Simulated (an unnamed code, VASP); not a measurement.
**BaF2 in VASP and in the unnamed code**

The input INCAR:

```
SYSTEM = BaF2
ALGO = Normal
EDIFF = 1E-6
ENCUT = 600
GGA = PE
GGA_COMPAT = .False.
ISIF = 2
ISMEAR = -1
LASPH = .True.
LCHARG = .False.
LREAL = .False.
LWAVE = .False.
NBANDS = 19
NELM = 120
PREC = Accurate
SIGMA = 0.05
```

Contents of KPOINTS:

```
k-points
0
Gamma
  8 8 8
  0 0 0
```

File POSCAR:

```
BaF2
1.0
    0.0000000000      3.1000500000      3.1000500000
    3.1000500000      0.0000000000      3.1000500000
    3.1000500000      3.1000500000      0.0000000000
Ba F
1 2
Direct
    0.0000000000      0.0000000000      0.0000000000
    0.7500000000      0.7500000000      0.7500000000
    0.2500000000      0.2500000000      0.2500000000
```

Contents of input.yaml:

```yaml
crystal:
  lattice:
    - [0.0, 3.10005, 3.10005]
    - [3.10005, 0.0, 3.10005]
    - [3.10005, 3.10005, 0.0]
  atoms:
    - { symbol: Ba, position: [0.0, 0.0, 0.0] }
    - { symbol: F, position: [0.75, 0.75, 0.75] }
    - { symbol: F, position: [0.25, 0.25, 0.25] }
kpoints:
  mp_grid: { grid: [8, 8, 8] }
scf:
  occupations: { method: fermi_dirac, width: 0.05 }
hamiltonian:
  xc: pbe
  pseudopotentials: { kind: all_electron, lapw: { basis_error: 0.001 } }
output:
  forces: true
  stress: true
  eigenvalues: true
```

Alike in both runs: task single point; functional PBE; k mesh 8 × 8 × 8; occupations fermi-dirac, width 0.05 eV; no spin polarisation.

|  | VASP | unnamed code |
| --- | --- | --- |
| version | VASP 6.6.1 | unnamed code |
| potentials or method | VASP PAW PBE potentials, release 64 (Ba_sv, F), cutoff 600 eV | all-electron LAPW, scalar-relativistic |

The unnamed code gave:

```
gap on the k mesh at the Fermi level (eV) : 6.83
least direct gap on the mesh (eV)         : 6.92
pressure (GPa)                            : 1.3
```

**Question.** Estimate VASP's values.

**Answer.** gap on the k mesh at the Fermi level (eV): 6.76; least direct gap on the mesh (eV): 6.84; pressure (GPa): 2.3.

The unnamed code ran all-electron here, and VASP with PAW potentials.

Neither program's run includes spin-orbit coupling.

Cost of the runs:

|  | VASP | unnamed code |
| --- | --- | --- |
| wall time | not given | 5.2 s |
| run on | 1 core | 2 threads |
| processor | Intel Xeon Platinum 8259CL (Skylake/Cascade Lake) | Arm Neoverse V1 |
| launch command | `mpirun -np 1 vasp_std > vasp.out` | `dft run input.yaml --threads 2 --pin off --max-ram 6144MiB --backend cpu --events-out ev --progress --plain --runs-dir out` |

Each run was timed once on a host shared with other jobs, which can slow it. A run may also have computed things that aren't shown. The unnamed code was a development build.
